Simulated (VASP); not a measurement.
# ZnSe (P1) in VASP: notebook, part 2 of 2

VASP 6.6.1. The steps go on from the part before.

## 3. Single point, LDA+U

This run uses another cell than the first one, of 22.76 Å³/atom.

INCAR

```
SYSTEM = ZnSe
PREC = Accurate ; ENCUT = 500
EDIFF = 1E-6 ; ISMEAR = 0
SIGMA = 0.01 ; LREAL = .False.
LASPH = .True. ; NELM = 200
ALGO = Normal ; ISIF = 2
LWAVE = .False. ; LCHARG = .False.
LDAU = .True. ; LDAUTYPE = 2
LDAUL = 2 -1 ; LDAUU = 3.5 0
LDAUJ = 0 0 ; LDAUPRINT = 1
GGA = CA ; NBANDS = 16
GGA_COMPAT = .False.
```

KPOINTS

```
regular mesh
0
Gamma
  4 4 4
  0 0 0
```

POSCAR

```
ZnSe
1.0
    0.0000000000      2.8338000000      2.8338000000
    2.8338000000      0.0000000000      2.8338000000
    2.8338000000      2.8338000000      0.0000000000
Zn Se
1 1
Direct
    0.0010100000      0.9968600000      0.0013900000
    0.2563330644      0.2475669356      0.2457269356
```

Potentials or basis: VASP PAW LDA potentials, release 64 (Zn, Se).

Launch:

```
$ cat potpaw_LDA.64/Zn/POTCAR potpaw_LDA.64/Se/POTCAR > POTCAR
$ mpirun -np 1 vasp_std > vasp.out
```

Run time: 18 s. Hardware: 1 thread of Intel Xeon 8481C, shared host; peak memory 0.16 GiB.

The run converged. Its results:

```yaml
Free_energy: -6.9895 eV
Pressure: -3.5 GPa
Largest_force: 0.113 eV/Å
Band_gap_on_the_k_mesh: 1.20 eV
```

Forces in eV/Å, atoms in the order of the input:
```
Zn  -0.072 -0.001  0.088
Se   0.072  0.001 -0.088
```

Stress tensor (GPa, compression positive):
```
-3.54 -0.24  0.00
-0.24 -3.53  0.20
 0.00  0.20 -3.54
```

Levels at points of the mesh, in eV from the valence-band top:
```tsv
k point	band 5	band 6	band 7	band 8	band 9	band 10	band 11	band 12	band 13	band 14
(0.00, 0.00, 0.00)	-7.64	-7.64	-0.06	-0.03	0.00	1.20	5.81	5.83	5.85	9.76
(0.50, 0.00, 0.00)	-7.63	-7.47	-5.20	-0.87	-0.82	2.51	6.31	6.38	8.41	10.83
(0.00, 0.50, 0.00)	-7.63	-7.47	-5.17	-0.88	-0.81	2.49	6.27	6.39	8.39	10.83
(0.00, 0.00, 0.50)	-7.63	-7.47	-5.12	-0.86	-0.82	2.45	6.27	6.34	8.37	10.85
(0.50, 0.50, 0.50)	-7.63	-7.47	-5.16	-0.88	-0.81	2.48	6.26	6.39	8.39	10.84
(0.50, 0.50, 0.00)	-7.60	-7.41	-4.84	-2.13	-2.10	2.82	3.37	10.62	11.15	11.21
(0.00, 0.50, 0.50)	-7.60	-7.41	-4.84	-2.13	-2.11	2.82	3.37	10.62	11.15	11.20
(0.50, 0.00, 0.50)	-7.60	-7.41	-4.84	-2.12	-2.11	2.83	3.37	10.62	11.18	11.18
```

Eigenvalues of the final occupation matrices:
```csv
site,spin,trace,eigenvalues
site 1 d,1,4.93,0.98 0.98 0.99 0.99 0.99
site 1 d,2,4.93,0.98 0.98 0.99 0.99 0.99
```

Caveat: the k points lie up to 0.48 Å⁻¹ apart.

## 4. Single point, LDA+U

This run uses another cell than the first one, of 22.76 Å³/atom.

INCAR

```
SYSTEM = ZnSe
ALGO = Normal ; EDIFF = 1E-6
ENCUT = 500 ; GGA_COMPAT = .FALSE.
ISIF = 2 ; ISMEAR = 0
LASPH = .TRUE. ; LCHARG = .FALSE.
LDAU = .TRUE. ; LDAUJ = 0 0
LDAUL = 2 -1 ; LDAUPRINT = 1
LDAUTYPE = 2 ; LDAUU = 3.5 0
LREAL = .FALSE. ; LWAVE = .FALSE.
NBANDS = 16 ; NELM = 200
PREC = Accurate ; SIGMA = 0.01
```

KPOINTS

```
k-points
0
G
  4 4 4
  0 0 0
```

Changes to POSCAR since step 3:

```diff
@@ -9,2 +9,2 @@
     0.0010100000      0.9968600000      0.0013900000
-    0.2563330644      0.2475669356      0.2457269356
+    0.2535100000      0.2503900000      0.2485500000
```

Potentials or basis: VASP PAW LDA potentials, release 64 (Zn, Se).

Launch:

```
$ cat potpaw_LDA.64/Zn/POTCAR potpaw_LDA.64/Se/POTCAR > POTCAR
$ mpirun -np 1 vasp_std > vasp.out
```

OUTCAR:

```text
SYSTEM = ZnSe
   EDIFF = 1E-6
   ENCUT = 500
   ISIF = 2
   ISMEAR = 0
   LASPH = .TRUE.
   LREAL = .FALSE.
   NELM = 200
   PREC = Accurate

 ion  position               nearest neighbor table
   1  0.001  0.997  0.001-   2 2.44   2 2.45   2 2.46   2 2.46
   2  0.254  0.250  0.249-   1 2.44   1 2.45   1 2.46   1 2.46

  LATTYP: Found a face centered cubic cell.
 ALAT       =     5.6676000000

  Lattice vectors:

 A1 = (   0.0000000000,   2.8338000000,   2.8338000000)
[... 680 lines left out ...]
------------------------ aborting loop because EDIFF is reached ----------------------------------------

  FORCE on cell =-STRESS in cart. coord.  units (eV):
  Direction    XX          YY          ZZ          XY          YZ          ZX
  --------------------------------------------------------------------------------------
  -------------------------------------------------------------------------------------
  Total       -1.0049048     -1.0048929     -1.0065257     -0.0686915     -0.0079460      0.0043208
  in kB      -35.3751192    -35.3747023    -35.4321806     -2.4181113     -0.2797197      0.1521016
  external PRESSURE =     -35.3940007 kB  Pullay stress =       0.0000000 kB

 VOLUME and BASIS-vectors are now :
 -----------------------------------------------------------------------------
  energy-cutoff  :      500.00
  volume of cell :       45.51
      direct lattice vectors                 reciprocal lattice vectors
     0.000000000  2.833800000  2.833800000    -0.176441527  0.176441527  0.176441527
     2.833800000  0.000000000  2.833800000     0.176441527 -0.176441527  0.176441527
     2.833800000  2.833800000  0.000000000     0.176441527  0.176441527 -0.176441527

 POSITION                                       TOTAL-FORCE (eV/Angst)
 -----------------------------------------------------------------------------------
      2.82884      0.00680      2.82776         0.010572     -0.005879      0.087917
      1.41390      1.42274      1.42795        -0.010572      0.005879     -0.087917
 -----------------------------------------------------------------------------------
    total drift:                                0.000498     -0.000652      0.000567

  FREE ENERGIE OF THE ION-ELECTRON SYSTEM (eV)
  ---------------------------------------------------
  free  energy   TOTEN  =        -6.9900187553 eV

  energy  without entropy=       -6.9900187553  energy(sigma->0) =       -6.99001876
```

stdout:

```text
POSCAR found type information on POSCAR ZnSe
 POSCAR found :  2 types and       2 ions
 scaLAPACK will be used
 LDA part: xc-table for (Slater(with rela. corr.)+CA(PZ))
 , standard interpolation
 POSCAR, INCAR and KPOINTS ok, starting setup
 FFT: planning ... GRIDC
 FFT: planning ... GRID_SOFT
 FFT: planning ... GRID
 WAVECAR not read
 entering main loop
```

Run time: 19 s. Hardware: 1 thread of Intel Xeon 8481C, shared host; peak memory 0.16 GiB.

What came out:

| Item | Value |
| --- | --- |
| Free energy | -6.9900 eV |
| Pressure | -3.5 GPa |
| Largest force | 0.089 eV/Å |
| Band gap on the k mesh | 1.21 eV |

Forces in eV/Å, atoms in the order of the input:
```
Zn   0.011 -0.006  0.088
Se  -0.011  0.006 -0.088
```

Stress tensor (GPa, compression positive):
```
-3.54 -0.24  0.02
-0.24 -3.54 -0.03
 0.02 -0.03 -3.54
```

Levels at points of the mesh, in eV from the valence-band top:
```
           k point  band 6  band 7  band 8  band 9  band 10  band 11  band 12  band 13
(0.00, 0.00, 0.00)   -7.63   -0.04   -0.02    0.00     1.21     5.82     5.84     5.85
(0.50, 0.00, 0.00)   -7.46   -5.18   -0.86   -0.81     2.50     6.30     6.38     8.40
(0.00, 0.50, 0.00)   -7.46   -5.18   -0.86   -0.82     2.51     6.31     6.38     8.41
(0.00, 0.00, 0.50)   -7.46   -5.13   -0.86   -0.81     2.47     6.28     6.36     8.39
(0.50, 0.50, 0.50)   -7.46   -5.13   -0.86   -0.81     2.47     6.28     6.36     8.39
(0.50, 0.50, 0.00)   -7.41   -4.83   -2.12   -2.10     2.83     3.38    10.63    11.15
(0.00, 0.50, 0.50)   -7.41   -4.83   -2.11   -2.11     2.83     3.38    10.63    11.18
(0.50, 0.00, 0.50)   -7.41   -4.83   -2.11   -2.11     2.83     3.38    10.63    11.18
```

Eigenvalues of the final occupation matrices:
| site | spin | trace | eigenvalues |
| --- | --- | --- | --- |
| site 1 d | 1 | 4.93 | 0.98 0.98 0.99 0.99 0.99 |
| site 1 d | 2 | 4.93 | 0.98 0.98 0.99 0.99 0.99 |

Caveat: the k points lie up to 0.48 Å⁻¹ apart.

## 5. Overview

| cell | gap on the mesh (eV) | pressure (GPa) | largest force (eV/Å) |
| --- | --- | --- | --- |
| a = 4.001 Å, angles 60.0°, 2 atoms, atomic positions A | 1.23 | -3.3 | 0.09 |
| a = 4.008 Å, angles 60.0°, 2 atoms, atomic positions B | 1.20 | -3.5 | 0.11 |
| a = 4.008 Å, angles 60.0°, 2 atoms, atomic positions A | 1.21 | -3.5 | 0.09 |

Alike in all rows: task single point; level LDA+U; potentials or basis VASP PAW LDA potentials, release 64 (Zn, Se); no spin polarisation; Zn d U = 3.5 eV; k mesh 4 × 4 × 4; cutoff (eV) 500; smearing gaussian 0.01 eV.

Caveats: all runs use coarse meshes.

Total energies depend on the potentials used, so only differences within one code and one set of settings carry meaning.
